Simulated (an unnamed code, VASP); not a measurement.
**One calculation of ZrO2, two programs**

File POSCAR:

```
ZrO2
1.0
    0.0000000000      2.5447135875      2.5447135875
    2.5892460753      0.0000000000      2.5447135875
    2.5892460753      2.5447135875      0.0000000000
Zr O
1 2
Direct
    0.0000000000      0.0000000000      0.0000000000
    0.2500000000      0.2500000000      0.2500000000
    0.7500000000      0.7500000000      0.7500000000
```

File INCAR.step1:

```
SYSTEM = ZrO2
PREC = Accurate
ENCUT = 520
EDIFF = 1E-5
ISMEAR = 0
SIGMA = 0.01
LREAL = .FALSE.
LASPH = .TRUE.
NELM = 100
ALGO = Normal
ISIF = 2
LWAVE = .TRUE.
LCHARG = .FALSE.
GGA = PE
NBANDS = 19
```

File INCAR.step2:

```
SYSTEM = ZrO2
PREC = Accurate
ENCUT = 520
EDIFF = 1E-6
ISMEAR = 0
SIGMA = 0.01
LREAL = .FALSE.
LASPH = .TRUE.
NELM = 100
ALGO = Normal
ISIF = 2
LWAVE = .FALSE.
LCHARG = .FALSE.
GGA = PE
LHFCALC = .TRUE.
HFSCREEN = 0.2079
PRECFOCK = Normal
ISTART = 1
NBANDS = 19
```

File KPOINTS:

```
Automatic mesh
0
G
  6 6 6
  0 0 0
```

Input for the unnamed code:

```yaml
crystal:
  lattice:
    - [0.0, 2.5447135875, 2.5447135875]
    - [2.5892460753, 0.0, 2.5447135875]
    - [2.5892460753, 2.5447135875, 0.0]
  atoms:
    - { symbol: Zr, position: [0.0, 0.0, 0.0] }
    - { symbol: O, position: [0.25, 0.25, 0.25] }
    - { symbol: O, position: [0.75, 0.75, 0.75] }
kpoints:
  mp_grid: { grid: [6, 6, 6] }
  band_path:
    path:
      - [0.0, 0.0, 0.0]
      - [0.5, 0.0, 0.5]
      - [0.625, 0.25, 0.625]
      - [0.375, 0.375, 0.75]
      - [0.5, 0.5, 0.5]
      - [0.5, 0.25, 0.75]
    npoints: 1
hamiltonian:
  xc: hse06
scf:
  occupations: { method: fixed }
  n_extra_bands: 4
output:
  forces: true
  stress: true
  eigenvalues: true
```

Change from the starting cell: uniaxial_x strain +1.8%.

Alike in both runs: task single point; functional HSE06; k mesh 6 × 6 × 6; no spin polarisation.

```csv
,VASP,unnamed code
version,VASP 6.6.1,unnamed code
potentials or method,"VASP PAW PBE potentials, release 64 (Zr_sv, O)","plane waves, PAW"
plane-wave cutoff (eV),520,420
occupations,"gaussian, width 0.01 eV",fixed
valence electrons in the cell,24,24
```

The unnamed code gave:

| Property | Result |
| --- | --- |
| gap on the k mesh at the Fermi level (eV) | 4.76 |
| pressure (GPa) | -7.2 |
| traceless stress, the component that is largest in VASP (GPa) | -5.30 |

Problem. What did VASP give for the same quantities?

Solution. gap on the k mesh at the Fermi level (eV): 4.75; pressure (GPa): -6.7; traceless stress, the component that is largest in VASP (GPa): -5.30.

The unnamed code's warnings: stress exchange threshold loose, stress scf threshold loose.
